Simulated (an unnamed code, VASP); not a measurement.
Two plane-wave programs on W3Br

```xyz
4
Lattice="-2.0593 2.0593 4.5999 2.0593 -2.0593 4.5999 2.0593 2.0593 -4.5999" Properties=species:S:1:pos:R:3 pbc="T T T"
W     0.0000    0.0000    4.5999
W     2.0593    0.0000    2.2999
W     0.0000    2.0593    2.2999
Br    0.0000    0.0000    0.0000
```

Alike in both runs: task relaxation of cell and atoms; functional PBE; k mesh 6 × 6 × 6; occupations gaussian, width 0.1 eV; no spin polarisation.

|  | VASP | unnamed code |
| --- | --- | --- |
| version | VASP 6.6.1 | unnamed code |
| potentials or method | VASP PAW PBE potentials, release 64 (W_sv, Br) | scalar-relativistic, plane waves, PAW |
| plane-wave cutoff (eV) | 600 | 420 |
| valence electrons in the cell | 49 | 49 |

```tsv
	VASP	unnamed code	unnamed code less VASP
gap on the k mesh at the Fermi level, each at its own relaxed structure (eV)	none	none	-
relaxed volume (Å³/atom)	16.79	16.77	-0.024
relaxed length of the cell vector where the two differ most in proportion (Å)	5.244	5.245	+0.0016
```

A gap of «none» marks a metal or a gap that the smearing closes.

Spin-orbit coupling is off throughout.

Run times:

|  | VASP | unnamed code |
| --- | --- | --- |
| wall time | not given | 9.9 s |
| run on | 1 core | 1 thread |
| processor | Intel Xeon 6975P-C (Granite Rapids) | Intel Xeon 6975P-C (Granite Rapids) |
| launch command | `mpirun -np 1 vasp_std > vasp.out` | `dft run input.yaml --threads 1 --pin off --max-ram 2560MiB --backend cpu --events-out ev --progress --plain --runs-dir out` |

Each run was timed once on a host shared with other jobs, which can slow it. The unnamed code's time covers its whole relaxation, of 5 steps. The unnamed code was a development build. These times show the scale of the cost.
